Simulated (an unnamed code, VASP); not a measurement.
## Two plane-wave programs on Cl

POSCAR

```
Cl
1.0
    3.1748839321     -2.0156171269      0.0000000000
    3.1748839321      2.0156171269      0.0000000000
    0.0000000000      0.0000000000      8.0389959316
Cl
4
Direct
    0.8804188760      0.1195811240      0.1058368649
    0.6195811240      0.3804188760      0.6058368649
    0.1195811240      0.8804188760      0.8941631351
    0.3804188760      0.6195811240      0.3941631351
```

File INCAR.step1:

```
SYSTEM = Cl
ALGO     = Normal         ! electronic algorithm
EDIFF    = 1E-4           ! SCF threshold, eV
ENCUT    = 520            ! plane-wave cutoff, eV
GGA      = PE             ! functional
ISMEAR   = -1             ! smearing method
LASPH    = .True.         ! aspherical terms in the spheres
LCHARG   = .False.        ! write CHGCAR
LREAL    = .False.        ! projectors in reciprocal space
LWAVE    = .True.         ! write WAVECAR
NBANDS   = 22             ! bands
NELM     = 80             ! most SCF steps
PREC     = Accurate       ! precision mode
SIGMA    = 0.05           ! smearing width, eV
```

Contents of INCAR.step2:

```
SYSTEM = Cl
ALGO     = Normal         ! electronic algorithm
EDIFF    = 1E-6           ! SCF threshold, eV
ENCUT    = 520            ! plane-wave cutoff, eV
ISIF     = 2              ! what is computed and relaxed
ISMEAR   = -1             ! smearing method
ISTART   = 1            
LASPH    = .True.         ! aspherical terms in the spheres
LCHARG   = .False.        ! write CHGCAR
LMIXTAU  = .True.       
LREAL    = .False.        ! projectors in reciprocal space
LWAVE    = .False.        ! write WAVECAR
METAGGA  = R2SCAN         ! meta-GGA
NBANDS   = 22             ! bands
NELM     = 80             ! most SCF steps
PREC     = Accurate       ! precision mode
SIGMA    = 0.05           ! smearing width, eV
```

KPOINTS

```
k-points
0
Gamma
  8 8 4
  0 0 0
```

Input for the unnamed code:

```yaml
crystal:
  lattice:
    - [3.1748839321, -2.0156171269, 0.0]
    - [3.1748839321, 2.0156171269, 0.0]
    - [0.0, 0.0, 8.0389959316]
  atoms:
    - { symbol: Cl, position: [0.880418876, 0.119581124, 0.1058368649] }
    - { symbol: Cl, position: [0.619581124, 0.380418876, 0.6058368649] }
    - { symbol: Cl, position: [0.119581124, 0.880418876, 0.8941631351] }
    - { symbol: Cl, position: [0.380418876, 0.619581124, 0.3941631351] }
hamiltonian:
  xc: r2scan
  pseudopotentials:
    kind: paw
    paw:
      Cl: "pseudopotentials/Cl.paw"
basis:
  ecutwfc: 500
  fft_grid_basis: typed
kpoints:
  mp_grid: { grid: [8, 8, 4], shift: [0, 0, 0] }
magnetization:
  spin_polarized: false
scf:
  occupations: { method: fermi_dirac, width: 0.05 }
  lower_state_search: "off"
output:
  stress: true
  write_density: true
  write_potential: true
  elf: true
  volumetric_format: npy
```

Alike in both runs: task single point; functional r2SCAN; k mesh 8 × 8 × 4; occupations fermi-dirac, width 0.05 eV; no spin polarisation.

```csv
,VASP,unnamed code
version,VASP 6.6.1,unnamed code
potentials or method,"VASP PAW PBE potentials, release 64 (Cl)","plane waves (500 eV) with PAW, scalar-relativistic"
plane-wave cutoff (eV),520,500
valence electrons in the cell,28,28
```

The unnamed code gave:

- gap on the k mesh at the Fermi level (eV): 2.98
- pressure (GPa): 3.2
- traceless stress, the component that is largest in VASP (GPa): 3.27

Task: Estimate VASP's values.

Result: gap on the k mesh at the Fermi level (eV): 3.01; pressure (GPa): 2.6; traceless stress, the component that is largest in VASP (GPa): 2.68.

VASP's potentials were made for PBE, not for r2SCAN.

Run times:

- unnamed code: 21 s of wall time on 1 thread of an Intel Xeon Platinum 8259CL (Skylake/Cascade Lake), started by `dft run input.yaml --threads 1 --pin off --max-ram 3584MiB --backend cpu --events-out ev --progress --plain --runs-dir out`.

Each run was timed once on a shared host, so it is rough. A run may also have computed things that aren't shown. The unnamed code was a development build. These times show the scale of the cost.
